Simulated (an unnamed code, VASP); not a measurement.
## AlOsC4N4 in VASP and in the unnamed code

The input INCAR:

```
SYSTEM = AlOsC4N4
  PREC = Accurate
  ENCUT = 600
  EDIFF = 1E-7
  ISMEAR = 0
  SIGMA = 0.1
  LREAL = .False.
  LASPH = .True.
  NELM = 150
  ALGO = Normal
  ISIF = 3
  LWAVE = .False.
  LCHARG = .False.
  ISPIN = 2
  MAGMOM = 0 1 0 0 0 0 0 0 0 0
  LORBIT = 11
  LMAXMIX = 4
  GGA = PE
  IBRION = 2
  NSW = 90
  EDIFFG = -0.04
```

The input KPOINTS:

```
regular mesh
0
Gamma
  4 4 4
  0 0 0
```

POSCAR

```
AlOsC4N4
1.0
    5.8081437100      0.0000000000      0.0000000000
    0.0000000000      5.8081437100      0.0000000000
    0.0000000000      0.0000000000      5.8081437100
Al Os C N
1 1 4 4
Direct
    0.0000000000      0.0000000000      0.0000000000
    0.5000000000      0.5000000000      0.5000000000
    0.1863817100      0.1863817100      0.1863817100
    0.1863817100      0.8136182900      0.8136182900
    0.8136182900      0.1863817100      0.8136182900
    0.8136182900      0.8136182900      0.1863817100
    0.3026839000      0.3026839000      0.3026839000
    0.3026839000      0.6973161000      0.6973161000
    0.6973161000      0.3026839000      0.6973161000
    0.6973161000      0.6973161000      0.3026839000
```

Input for the unnamed code:

```yaml
crystal:
  lattice:
    - [5.80814371, 0.0, 0.0]
    - [0.0, 5.80814371, 0.0]
    - [0.0, 0.0, 5.80814371]
  atoms:
    - { symbol: Al, position: [0.0, 0.0, 0.0] }
    - { symbol: Os, position: [0.5, 0.5, 0.5], spin: 1.0 }
    - { symbol: C, position: [0.18638171, 0.18638171, 0.18638171] }
    - { symbol: C, position: [0.18638171, 0.81361829, 0.81361829] }
    - { symbol: C, position: [0.81361829, 0.18638171, 0.81361829] }
    - { symbol: C, position: [0.81361829, 0.81361829, 0.18638171] }
    - { symbol: "N", position: [0.3026839, 0.3026839, 0.3026839] }
    - { symbol: "N", position: [0.3026839, 0.6973161, 0.6973161] }
    - { symbol: "N", position: [0.6973161, 0.3026839, 0.6973161] }
    - { symbol: "N", position: [0.6973161, 0.6973161, 0.3026839] }
basis:
  ecutwfc: 420
kpoints:
  mp_grid: { grid: [4, 4, 4] }
hamiltonian:
  xc: pbe
scf:
  occupations: { method: gaussian, width: 0.1 }
  lower_state_search: "off"
output:
  forces: true
  stress: true
  eigenvalues: true
  populations: true
magnetization:
  spin_polarized: true
relax:
  adjacent_minimum: "off"
  f_tol: 0.04
  max_steps: 70
  cell: { stress_tol: 0.4 }
```

Alike in both runs: task relaxation of cell and atoms; functional PBE; k mesh 4 × 4 × 4; occupations gaussian, width 0.1 eV; collinear spin.

|  | VASP | unnamed code |
| --- | --- | --- |
| version | VASP 6.6.1 | unnamed code |
| potentials or method | VASP PAW PBE potentials, release 64 (Al, Os, C, N) | scalar-relativistic, plane waves, PAW |
| plane-wave cutoff (eV) | 600 | 420 |
| valence electrons in the cell | 47 | 55 |

|  | VASP | unnamed code | unnamed code less VASP |
| --- | --- | --- | --- |
| gap on the k mesh at the Fermi level, each at its own relaxed structure (eV) | 0.23 | 0.20 | -0.030 |
| net moment per atom (μB) | 0.30 | 0.30 | 0.000 |
| size of the moment on the site where the two differ most (μB) | 1.69 | 0.92 | -0.765 |
| relaxed volume (Å³/atom) | 20.54 | 20.38 | -0.165 |
| relaxed length of the cell vector where the two differ most in proportion (Å) | 5.900 | 5.884 | -0.0158 |

Site moments also hang on the region over which each program counts them. VASP's potentials hold 47 valence electrons a cell and the unnamed code's 55, so a difference there can come from the potentials and not from the codes.

Spin-orbit coupling is off throughout. Noted on VASP's run: the standard files for N, O and F lose accuracy on very short bonds.

Cost of the runs:

- unnamed code: 117 s of wall time on 1 thread of an Intel Xeon at 2.5 GHz (Skylake/Cascade Lake), started by `dft run input.yaml --threads 1 --pin off --max-ram 2560MiB --backend cpu --events-out ev --progress --plain --runs-dir out`.

Each time is that of a single run on a shared host, so it is rough. The unnamed code's time covers its whole relaxation, of 4 steps. The unnamed code was a development build.
